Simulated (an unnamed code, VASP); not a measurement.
**Two plane-wave programs on Sc**

File INCAR:

```
PREC = Accurate
ENCUT = 600
EDIFF = 1E-6
ISMEAR = 0
SIGMA = 0.1
LREAL = False
LASPH = True
NELM = 100
ALGO = Fast
ISIF = 3
LWAVE = False
LCHARG = False
GGA = PE
IBRION = 2
NSW = 100
EDIFFG = -0.005
```

Contents of KPOINTS:

```
Automatic mesh
0
Gamma
  15 15 8
```

The input POSCAR:

```
Sc
1.0
    3.3087978973      0.0000000000      0.0000000000
   -1.6543989486      2.8655030350      0.0000000000
    0.0000000000      0.0000000000      5.2680000000
Sc
2
Direct
    0.3333333333      0.6666666667      0.2500000000
    0.6666666667      0.3333333333      0.7500000000
```

Input for the unnamed code:

```yaml
crystal:
  lattice:
    - [3.3087978973, 0.0, 0.0]
    - [-1.6543989486, 2.865503035, 0.0]
    - [0.0, 0.0, 5.268]
  atoms:
    - { symbol: Sc, position: [0.3333333333, 0.6666666667, 0.25] }
    - { symbol: Sc, position: [0.6666666667, 0.3333333333, 0.75] }
basis:
  ecutwfc: 420
kpoints:
  mp_grid: { grid: [15, 15, 8] }
hamiltonian:
  xc: pbe
scf:
  occupations: { method: gaussian, width: 0.1 }
output:
  forces: true
  stress: true
  eigenvalues: true
relax:
  adjacent_minimum: "off"
  f_tol: 0.005
  max_steps: 80
  cell: { stress_tol: 0.05 }
```

Alike in both runs: task relaxation of cell and atoms; functional PBE; k mesh 15 × 15 × 8; occupations gaussian, width 0.1 eV; no spin polarisation.

```csv
,VASP,unnamed code
version,VASP 6.6.1,unnamed code
potentials or method,"VASP PAW PBE potentials, release 64 (Sc_sv)","scalar-relativistic, plane waves, PAW"
plane-wave cutoff (eV),600,420
valence electrons in the cell,22,22
```

|  | VASP | unnamed code | unnamed code less VASP |
| --- | --- | --- | --- |
| gap on the k mesh at the Fermi level, each at its own relaxed structure (eV) | none | none | - |
| relaxed volume (Å³/atom) | 24.67 | 24.63 | -0.035 |
| relaxed length of the cell vector where the two differ most in proportion (Å) | 5.167 | 5.163 | -0.0044 |

A gap of «none» marks a metal or a gap that the smearing closes.

Cost of the runs:

|  | unnamed code | VASP |
| --- | --- | --- |
| wall time | 9.7 s | not given |
| run on | 4 threads | 1 core |
| processor | Intel Xeon Platinum 8175M (Skylake/Cascade Lake) | virtual AMD Turin |
| launch command | `dft run input.yaml --threads 4 --pin off --max-ram 12288MiB --backend cpu --events-out ev --progress --plain --runs-dir out` | `mpirun -np 1 vasp_std > vasp.out` |

Each run was timed once on a host shared with other jobs, which can slow it. The unnamed code's time covers its whole relaxation, of 5 steps. The unnamed code was a development build. These times show the scale of the cost.
